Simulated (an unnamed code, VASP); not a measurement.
## Two plane-wave programs on TiB

```
Ti B
1.0
     3.82963    0.00000    0.00000
    -1.91481    3.31655    0.00000
     0.00000    0.00000    6.61956
Ti B
3 3
Direct
  0.00000 0.00000 0.00000
  0.33333 0.66667 0.33333
  0.66667 0.33333 0.66667
  0.00000 0.00000 0.25000
  0.33333 0.66667 0.58333
  0.66667 0.33333 0.91667
```

Alike in both runs: task relaxation of cell and atoms; functional PBEsol; k mesh 12 × 12 × 7; occupations gaussian, width 0.1 eV; no spin polarisation.

|  | VASP | unnamed code |
| --- | --- | --- |
| version | VASP 6.6.1 | unnamed code |
| potentials or method | VASP PAW PBE potentials, release 64 (Ti_sv, B), cutoff 600 eV | scalar-relativistic, plane waves, PAW |
| valence electrons in the cell | 45 | 45 |

|  | VASP | unnamed code | unnamed code less VASP |
| --- | --- | --- | --- |
| gap on the k mesh at the Fermi level, each at its own relaxed structure (eV) | none | none | - |
| relaxed volume (Å³/atom) | 11.32 | 11.31 | -0.006 |
| relaxed cell length with the largest relative difference (Å) | 7.785 | 7.790 | +0.0049 |

VASP's potentials were made for PBE, not for PBEsol. A gap of «none» marks a metal or a gap that the smearing closes.

Noted on VASP's run: the volume moved by over 15 %.

Time and hardware:

|  | VASP | unnamed code |
| --- | --- | --- |
| wall time | not given | 8.2 min |
| run on | 1 core | 1 thread |
| processor | Intel Xeon 6975P-C (Granite Rapids) | Arm Neoverse V2 |
| launch command | `mpirun -np 1 vasp_std > vasp.out` | `dft run input.yaml --threads 1 --pin off --max-ram 2560MiB --backend cpu --events-out ev --progress --plain --runs-dir out` |

Each time is that of a single run on a host shared with other jobs, which can slow it. The unnamed code's time covers its whole relaxation, of 19 steps. The unnamed code was a development build.
